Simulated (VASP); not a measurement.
A run of VASP 6.6.1 is set up as follows.

The input INCAR:

```
SYSTEM = Sc8H
  ALGO = Normal
  EDIFF = 1E-6
  ENCUT = 520
  GGA = PE
  ISIF = 2
  ISMEAR = 0
  LASPH = .TRUE.
  LCHARG = .FALSE.
  LREAL = .FALSE.
  LWAVE = .FALSE.
  NBANDS = 54
  NELM = 60
  PREC = Accurate
  SIGMA = 0.1
```

Contents of KPOINTS:

```
k-points
0
G
  4 4 4
  0 0 0
```

Contents of POSCAR:

```
Sc8H
1.0
    6.5738453025      0.1150213873      0.0253318870
    3.1860939357      5.7512763988      0.0359735226
    3.2346493994      1.9341417760      5.3890282166
Sc H
8 1
Direct
    0.0022896749      0.0022901455      0.0023023814
    0.0022902186      0.0022899581      0.4931183122
    0.0023024473      0.4931183444      0.0022899336
   -0.0007688347      0.5002447588      0.5002616177
    0.4931182820      0.0023025436      0.0022902837
    0.5002448078     -0.0007689856      0.5002621789
    0.5002616094      0.5002621242     -0.0007688728
    0.5002616310      0.5002611250      0.5002443175
    0.1250001637      0.1249999861      0.1249998478
```

Potentials or basis: VASP PAW PBE potentials, release 64 (Sc_sv, H).

Launch:

```bash
$ cat potpaw_PBE.64/Sc_sv/POTCAR potpaw_PBE.64/H/POTCAR > POTCAR
$ mpirun -np 1 vasp_std > vasp.out
```

(1) Predict the pressure.

(2) Predict the band gap on the k mesh.

(3) Predict the largest force.

## Answers

(1) 0.2 GPa.

(2) zero (an odd number of electrons rules out a gap without spin polarisation).

(3) 0.030 eV/Å.

The PBE single point behind this (9 atoms in its input) took 11 min (wall time) on one MPI rank of AMD EPYC 7R43 (Zen 3). The host was shared with other jobs.
